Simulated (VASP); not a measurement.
# Cu (R-3m) in VASP: notebook

Runs on Cu. Level: PBEsol. Tasks: single point.

Everything below comes from runs of VASP 6.6.1. Logs are shortened: lines on timing, memory, paths and dates and some standing lists are left out, and cuts for length are marked.

**1. The cell of the first run**

It takes space group R-3m (No. 166, trigonal). Conventional cell: a = 2.692 Å, b = 2.692 Å, c = 19.761 Å, α = 90.00°, β = 90.00°, γ = 120.00°. Within 3.5 Å of Cu (site symmetry -3m) lie 12 Cu at 2.69 Å. Within 3.5 Å of Cu (site symmetry 3m) lie 12 Cu at 2.69 Å.

**2. Single point, PBEsol**

Input file INCAR:

```
SYSTEM = Cu
PREC = Accurate
ENCUT = 520
EDIFF = 1E-6
ISMEAR = 0
SIGMA = 0.1
LREAL = .FALSE.
LASPH = .TRUE.
NELM = 80
ALGO = Normal
ISIF = 2
LWAVE = .FALSE.
LCHARG = .FALSE.
GGA = PS
NBANDS = 24
```

Input file KPOINTS:

```
regular mesh
0
G
  6 6 6
  0 0 0
```

Input file POSCAR:

```
Cu
1.0
    1.3459283989      0.7770721234      6.5868449208
   -1.3459283989      0.7770721234      6.5868449208
    0.0000000000     -1.5541442469      6.5868449207
Cu
3
Direct
    0.0000000000      0.0000000000      0.0000000000
    0.7776871195      0.7776871195      0.7776871195
    0.2223128805      0.2223128805      0.2223128805
```

Potentials or basis: VASP PAW PBE potentials, release 64 (Cu).

Command:

```bash
$ cat potpaw_PBE.64/Cu/POTCAR > POTCAR
$ mpirun -np 1 vasp_std > vasp.out
```

OUTCAR:

```text
SYSTEM = Cu
   PREC = Accurate
   ENCUT = 520
   EDIFF = 1E-6
   ISMEAR = 0
   LREAL = .FALSE.
   LASPH = .TRUE.
   NELM = 80
   ISIF = 2
   GGA = PS

 ion  position               nearest neighbor table
   1  0.000  0.000  0.000-   2 2.69   3 2.69   2 2.69   2 2.69   3 2.69   3 2.69
   2  0.778  0.778  0.778-   1 2.69   1 2.69   1 2.69   3 2.69   3 2.69   3 2.69
   3  0.222  0.222  0.222-   1 2.69   1 2.69   1 2.69   2 2.69   2 2.69   2 2.69

  LATTYP: Found a trigonal (rhomboedric) cell.
 ALAT       =     6.7677093873
 COS(alpha) =     0.9208974459

  Lattice vectors:

 A1 = (   1.3459283989,   0.7770721234,   6.5868449208)
 A2 = (  -1.3459283989,   0.7770721234,   6.5868449208)
 A3 = (   0.0000000000,  -1.5541442469,   6.5868449207)

Analysis of symmetry for initial positions (statically):
=====================================================================
 Subroutine PRICEL returns:
 Original cell was already a primitive cell.

 Routine SETGRP: Setting up the symmetry group for a
 trigonal (rhombohedral) supercell.

 Subroutine GETGRP returns: Found 12 space group operations
 (whereof 12 operations were pure point group operations)
 out of a pool of 12 trial point group operations.

The static configuration has the point symmetry D_3d.

Analysis of symmetry for dynamics (positions and initial velocities):
=====================================================================
 Subroutine PRICEL returns:
 Original cell was already a primitive cell.

 Routine SETGRP: Setting up the symmetry group for a
 trigonal (rhombohedral) supercell.

 Subroutine GETGRP returns: Found 12 space group operations
 (whereof 12 operations were pure point group operations)
 out of a pool of 12 trial point group operations.

The dynamic configuration has the point symmetry D_3d.

 Subroutine INISYM returns: Found 12 space group operations
 (whereof 12 operations are pure point group operations),
 and found     1 'primitive' translations

----------------------------------------------------------------------------------------

                                     Primitive cell

  volume of cell :      41.3344

  direct lattice vectors                    reciprocal lattice vectors
     1.345928399  0.777072123  6.586844921     0.371490787  0.214480306  0.050605918
    -1.345928399  0.777072123  6.586844921    -0.371490787  0.214480306  0.050605918
     0.000000000 -1.554144247  6.586844921     0.000000000 -0.428960612  0.050605918

  length of vectors
     6.767709387  6.767709387  6.767709387     0.431935372  0.431935372  0.431935372

  position of ions in fractional coordinates (direct lattice)
     0.000000000  0.000000000  0.000000000
     0.777687120  0.777687120  0.777687120
     0.222312880  0.222312880  0.222312880

  ion indices of the primitive-cell ions
   primitive index   ion index
                 1           1
                 2           2
                 3           3

----------------------------------------------------------------------------------------

 KPOINTS: regular mesh

Automatic generation of k-mesh.
 Grid dimensions read from file:
 generate k-points for:    6    6    6

 Generating k-lattice:

  Cartesian coordinates                     Fractional coordinates (reciprocal lattice)
     0.061915131  0.035746718  0.008434320     0.166666667 -0.000000000  0.000000000
    -0.061915131  0.035746718  0.008434320    -0.000000000  0.166666667  0.000000000
     0.000000000 -0.071493435  0.008434320     0.000000000  0.000000000  0.166666667

  Length of vectors
     0.071989229  0.071989229  0.071989229

  Shift w.r.t. Gamma in fractional coordinates (k-lattice)
     0.000000000  0.000000000  0.000000000

 Subroutine IBZKPT returns following result:
 ===========================================

 Found     32 irreducible k-points:

 Following reciprocal coordinates:
            Coordinates               Weight
  0.000000  0.000000  0.000000      1.000000
  0.166667  0.000000 -0.000000      6.000000
  0.333333  0.000000  0.000000      6.000000
  0.500000  0.000000 -0.000000      3.000000
  0.166667  0.166667 -0.000000      6.000000
  0.333333  0.166667  0.000000     12.000000
[... 16 lines left out ...]
  0.500000  0.500000  0.166667      6.000000
 -0.333333  0.500000  0.166667     12.000000
 [... further k-points ...]
   k-points           NKPTS =     32   k-points in BZ     NKDIM =     32   number of bands    NBANDS=     24
   number of dos      NEDOS =    301   number of ions     NIONS =      3
   total plane-waves  NPLWV = 125000
   dimension x,y,z NGX =    50 NGY =   50 NGZ =   50
   dimension x,y,z NGXF=   100 NGYF=  100 NGZF=  100
   ions per type =               3
   NGX,Y,Z   is equivalent  to a cutoff of  12.28, 12.28, 12.28 a.u.
   NGXF,Y,Z  is equivalent  to a cutoff of  24.56, 24.56, 24.56 a.u.
 SYSTEM =  Cu
   PREC   = accura    normal or accurate (medium, high low for compatibility)
   ISTART =      0    job   : 0-new  1-cont  2-samecut
   ICHARG =      2    charge: 1-file 2-atom 10-const
   ISPIN  =      1    spin polarized calculation?
   LNONCOLLINEAR =      F non collinear calculations
   LSORBIT =      F    spin-orbit coupling
   LASPH  =      T    aspherical Exc in radial PAW
   ENCUT  =  520.0 eV  38.22 Ry    6.18 a.u.  12.58 12.58 12.58*2*pi/ulx,y,z
   NELM   =     80;   NELMIN=  2; NELMDL= -5     # of ELM steps
   EDIFF  = 0.1E-05   stopping-criterion for ELM
   LREAL  =      F    real-space projection
   EDIFFG = 0.1E-04   stopping-criterion for IOM
   NSW    =      0    number of steps for IOM
   IBRION =     -1    ionic relax: 0-MD 1-quasi-New 2-CG
   NFREE  =      0    steps in history (QN), initial steepest desc. (CG)
   ISIF   =      2    stress and relaxation
   ISYM   =      2    0-nonsym 1-usesym 2-fastsym
   POTIM  = 0.5000    time-step for ionic-motion
   TEBEG  =    0.0;   TEEND  =   0.0 temperature during run
   PSTRESS=    0.0 pullay stress
   NELECT =      33.0000    total number of electrons
   NUPDOWN=      -1.0000    fix difference up-down
   EMIN   =  10.00;   EMAX   =-10.00  energy-range for DOS
   EFERMI =   0.00;   METHOD = LEGACY
   ISMEAR =     0;   SIGMA  =   0.10  broadening in eV -4-tet -1-fermi 0-gaus
   EFERMI_NEDOS =   21; number of points for ismear=-14 and -15
   IALGO  =     38    algorithm
   IMIX   =      4    mixing-type and parameters
     AMIX     =   0.40;   BMIX     =  1.00
     AMIX_MAG =   1.60;   BMIX_MAG =  1.00
  volume/ion in A,a.u.               =      13.78        92.98
  Fermi-wavevector in a.u.,A,eV,Ry     =   1.518712  2.869950 31.381658  2.306487
  Thomas-Fermi vector in A             =   2.627796
   LORBIT       =      0    0 simple, 1 ext, 2 COOP (PROOUT), +10 PAW based schemes
   GGA     = PS    functional components
   LHFCALC =     F    Hartree Fock is set to
   AEXX    =    0.0000 exact exchange contribution
   IVDW    =     0    specifies the selected vdW correction
   LEPSILON=     F    determine dielectric tensor
   LRPA    =     F    only Hartree local field effects (RPA)
 non-spin polarized calculation
 Gauss-broadening in eV      SIGMA  =   0.10
  energy-cutoff  :      520.00
  volume of cell :       41.33
 maximum number of plane-waves:      1131
   NGX = 25   NGY = 25   NGZ = 25

 number of electron      33.0000003 magnetization

 Free energy of the ion-electron system (eV)
  ---------------------------------------------------
  ext. energy  EPLUGINS =         0.00000000
  ---------------------------------------------------
  free energy    TOTEN  =       -12.27792622 eV

  energy without entropy =      -12.26778744  energy(sigma->0) =      -12.27285683

 E-fermi :   5.5709     XC(G=0): -12.0329

 val. band max:        5.5333807367   @ k =  -0.3333   0.1667   0.1667
 cond. band min:       5.5885829000   @ k =  -0.3333   0.5000   0.1667
 fundamental gap:      0.0552021633
 Fermi energy:         5.5709409449

 k-point     1 :       0.0000    0.0000    0.0000
  band No.  band energies     occupation
      1      -2.6290      2.00000
      2       0.4570      2.00000
      3       0.4654      2.00000
      4       3.0400      2.00000
      5       3.0400      2.00000
      6       3.0554      2.00000
[... 16 lines left out ...]
     23      25.9198      0.00000
     24      25.9886      0.00000

 k-point     2 :       0.1667    0.0000   -0.0000
  band No.  band energies     occupation
      1      -1.8260      2.00000
      2       0.8348      2.00000
      3       1.2543      2.00000
      4       2.6020      2.00000
      5       2.6885      2.00000
      6       2.8848      2.00000
[... 16 lines left out ...]
     23      22.2207      0.00000
     24      23.0683      0.00000

 k-point     3 :       0.3333    0.0000    0.0000
  band No.  band energies     occupation
      1       0.2682      2.00000
      2       1.5505      2.00000
      3       1.9786      2.00000
      4       2.2914      2.00000
      5       2.3682      2.00000
      6       2.8359      2.00000
[... 16 lines left out ...]
     23      18.0691      0.00000
     24      19.5667      0.00000

 k-point     4 :       0.5000    0.0000   -0.0000
  band No.  band energies     occupation
      1       1.4308      2.00000
      2       1.7028      2.00000
      3       1.8572      2.00000
      4       2.2068      2.00000
      5       2.2328      2.00000
      6       2.9885      2.00000
[... 16 lines left out ...]
     23      18.5068      0.00000
     24      18.7487      0.00000

 k-point     5 :       0.1667    0.1667   -0.0000
  band No.  band energies     occupation
      1      -1.7931      2.00000
      2       0.6072      2.00000
      3       1.4012      2.00000
      4       2.6591      2.00000
      5       2.6762      2.00000
      6       2.8819      2.00000
[... 451 lines left out ...]
 k-point    22 :      -0.1667    0.3333    0.1667
  band No.  band energies     occupation
      1       1.6010      2.00000
      2       1.9197      2.00000
      3       2.0395      2.00000
      4       2.2072      2.00000
      5       2.4900      2.00000
      6       2.7679      2.00000
[... 16 lines left out ...]
     23      16.0075      0.00000
     24      17.5256      0.00000

 k-point    23 :       0.5000    0.5000    0.1667
  band No.  band energies     occupation
      1       0.6142      2.00000
      2       1.0180      2.00000
      3       2.0252      2.00000
      4       2.2609      2.00000
      5       2.6793      2.00000
      6       2.7040      2.00000
[... 16 lines left out ...]
     23      18.6433      0.00000
     24      21.3341      0.00000

 k-point    24 :      -0.3333    0.5000    0.1667
  band No.  band energies     occupation
      1       1.6750      2.00000
      2       1.7381      2.00000
      3       2.1315      2.00000
      4       2.2277      2.00000
      5       2.5816      2.00000
      6       2.7000      2.00000
[... 16 lines left out ...]
     23      14.8282      0.00000
     24      16.5347      0.00000

 [... further k-points ...]

------------------------ aborting loop because EDIFF is reached ----------------------------------------

  FORCE on cell =-STRESS in cart. coord.  units (eV):
  Direction    XX          YY          ZZ          XY          YZ          ZX
  --------------------------------------------------------------------------------------
  -------------------------------------------------------------------------------------
  Total       -4.6929641     -4.6929641     -5.1371657      0.0000000     -0.0000000      0.0000000
  in kB     -181.9055028   -181.9055028   -199.1233468      0.0000000     -0.0000000      0.0000000
  external PRESSURE =    -187.6447841 kB  Pullay stress =       0.0000000 kB

 VOLUME and BASIS-vectors are now :
 -----------------------------------------------------------------------------
  energy-cutoff  :      520.00
  volume of cell :       41.33
      direct lattice vectors                 reciprocal lattice vectors
     1.345928399  0.777072123  6.586844921     0.371490787  0.214480306  0.050605918
    -1.345928399  0.777072123  6.586844921    -0.371490787  0.214480306  0.050605918
     0.000000000 -1.554144247  6.586844921     0.000000000 -0.428960612  0.050605918

 POSITION                                       TOTAL-FORCE (eV/Angst)
 -----------------------------------------------------------------------------------
      0.00000      0.00000      0.00000         0.000000     -0.000000     -0.000000
      0.00000     -0.00000     15.36751         0.000000      0.000000     -0.003033
      0.00000     -0.00000      4.39302         0.000000     -0.000000      0.003033
 -----------------------------------------------------------------------------------
    total drift:                                0.000000      0.000000     -0.000000

  FREE ENERGIE OF THE ION-ELECTRON SYSTEM (eV)
  ---------------------------------------------------
  free  energy   TOTEN  =       -12.2779262231 eV

  energy  without entropy=      -12.2677874417  energy(sigma->0) =      -12.27285683
```

Wall time 1.8 min (1 thread of Intel Xeon Platinum 8488C (Sapphire Rapids), shared host); peak memory 0.32 GiB.

Results:

| Item | Value |
| --- | --- |
| Free energy | -12.2779 eV |
| Pressure | -18.8 GPa |
| Largest force | 0.003 eV/Å |
| Band gap on the k mesh | zero (an odd number of electrons rules out a gap without spin polarisation) |

Forces on the atoms (eV/Å):
```
Cu   0.000  0.000  0.000
Cu   0.000  0.000 -0.003
Cu   0.000  0.000  0.003
```

Levels at points of the mesh, in eV from the Fermi level:
| k point | band 15 | band 16 | band 17 | band 18 | band 19 | band 20 |
| --- | --- | --- | --- | --- | --- | --- |
| (0.00, 0.00, 0.00) | -1.60 | -1.60 | -1.55 | -1.55 | 7.73 | 7.75 |
| (0.50, 0.00, 0.00) | -1.34 | -0.09 | 1.15 | 1.16 | 4.53 | 4.91 |
| (0.50, 0.50, 0.00) | -1.33 | 0.14 | 0.46 | 1.39 | 3.64 | 5.97 |
| (0.50, 0.50, 0.50) | -1.80 | -1.45 | -1.45 | -0.53 | 3.12 | 15.18 |

Caveat: the k points lie up to 0.45 Å⁻¹ apart, too coarse for converged energies and pressures of a metal; the PAW data sets were made with another functional, which shifts forces and pressure a little.

**3. Single point, PBEsol**

This run uses another cell than the first one, of 11.31 Å³/atom.

Input file INCAR:

```
SYSTEM = Cu
  PREC = Accurate
  ENCUT = 520
  EDIFF = 1E-6
  ISMEAR = 0
  SIGMA = 0.1
  LREAL = .False.
  LASPH = .True.
  NELM = 100
  ALGO = Fast
  ISIF = 2
  LWAVE = .False.
  LCHARG = .True.
  GGA = PS
  LELF = .True.
  LVHAR = .True.
  NBANDS = 24
```

Input file KPOINTS:

```
regular mesh
0
Gamma
  12 12 12
  0 0 0
```

Input file POSCAR:

```
Cu
1.0
    1.2617211092      0.7284550219      6.1547738109
   -1.2617211092      0.7284550219      6.1547738109
    0.0000000000     -1.4569100442      6.1547738108
Cu
3
Direct
    0.0000000000      0.0000000000      0.0000000000
    0.7775781963      0.7775781963      0.7775781963
    0.2224218037      0.2224218037      0.2224218037
```

Potentials or basis: VASP PAW PBE potentials, release 64 (Cu).

Command:

```bash
$ cat potpaw_PBE.64/Cu/POTCAR > POTCAR
$ mpirun -np 1 vasp_std > vasp.out
```

Wall time 10 min (1 thread of Intel Xeon Platinum 8488C (Sapphire Rapids), shared host); peak memory 0.39 GiB.

Results (log left out):

- Free energy: -12.8988 eV
- Pressure: 0.9 GPa
- Largest force: 0.004 eV/Å
- Band gap on the k mesh: zero (an odd number of electrons rules out a gap without spin polarisation)

Forces in eV/Å, atoms in the order of the input:
```
Cu   0.000  0.000  0.000
Cu   0.000  0.000  0.004
Cu   0.000  0.000 -0.004
```

Levels at points of the mesh, in eV from the Fermi level:
```tsv
k point	band 13	band 14	band 15	band 16	band 17	band 18	band 19	band 20	band 21	band 22
(0.00, 0.00, 0.00)	-2.37	-2.37	-1.84	-1.84	-1.75	-1.75	9.04	9.08	21.87	22.19
(0.50, 0.00, 0.00)	-1.50	-1.49	-1.49	-0.34	1.12	1.38	5.58	5.80	7.19	13.19
(0.50, 0.50, 0.00)	-1.50	-1.49	-1.46	-0.22	0.46	1.67	4.62	6.91	9.49	10.27
(0.50, 0.50, 0.50)	-2.22	-2.10	-2.10	-1.63	-1.63	-1.03	4.12	17.27	17.31	21.61
```

Caveat: the PAW data sets were made with another functional, which shifts forces and pressure a little.
